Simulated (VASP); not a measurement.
Set up this calculation in VASP 6.6.1, as the native input.

| Item | Value |
| --- | --- |
| Task | single point |
| Functional | PBEsol |
| Potentials or basis | VASP PAW PBE potentials, release 64 (O) |
| Cutoff | 520 eV |
| k mesh | 1 × 1 × 1 |
| Occupations | gaussian, width 0.01 eV |
| Spin | collinear spin, ferromagnetic start |
| Starting moments | [0.61, 0.61] μB |
| Dipole correction | no |
| Further INCAR settings | ALGO = Normal; EDIFF = 1e-06; NBANDS = 17 |

The structure of O2 lies in POSCAR:

```
O
1.0
   10.0000000000      0.0000000000      0.0000000000
    0.0000000000     10.5000000000      0.0000000000
    0.0000000000      0.0000000000     11.0000000000
O
2
Direct
    0.5000000000      0.5000000000      0.4449587598
    0.5000000000      0.5000000000      0.5550412402
```

The input as run:

INCAR

```
SYSTEM = O
PREC = Accurate ; ENCUT = 520
EDIFF = 1E-6 ; ISMEAR = 0
SIGMA = 0.01 ; LREAL = .FALSE.
LASPH = .TRUE. ; NELM = 150
ALGO = Normal ; ISIF = 2
LWAVE = .FALSE. ; LCHARG = .FALSE.
ISPIN = 2 ; MAGMOM = 0.61 0.61
LORBIT = 11 ; GGA = PS
NBANDS = 17
```

KPOINTS

```
Automatic mesh
0
G
  1 1 1
  0 0 0
```

Potentials or basis: VASP PAW PBE potentials, release 64 (O).

Run with:

```bash
$ cat potpaw_PBE.64/O/POTCAR > POTCAR
$ mpirun -np 1 vasp_gam > vasp.out
```

Results of the run:

```
Largest force                                         : 1.305 eV/Å
Gap between the frontier levels                       : 2.26 eV
Net moment                                            : 2.00 μB per cell
Site moments                                          : O +0.81 μB
Valence electrons inside the program's atomic spheres : O 4.92
```

Caveat: the standard files for N, O and F lose accuracy on very short bonds; the PAW data sets were made with another functional, which shifts forces and pressure a little.

Wall time 5.5 min on 1 thread of AMD EPYC 7R43 64-Core Processor (Zen 3), with other jobs on the host, peak memory 1.1 GiB.
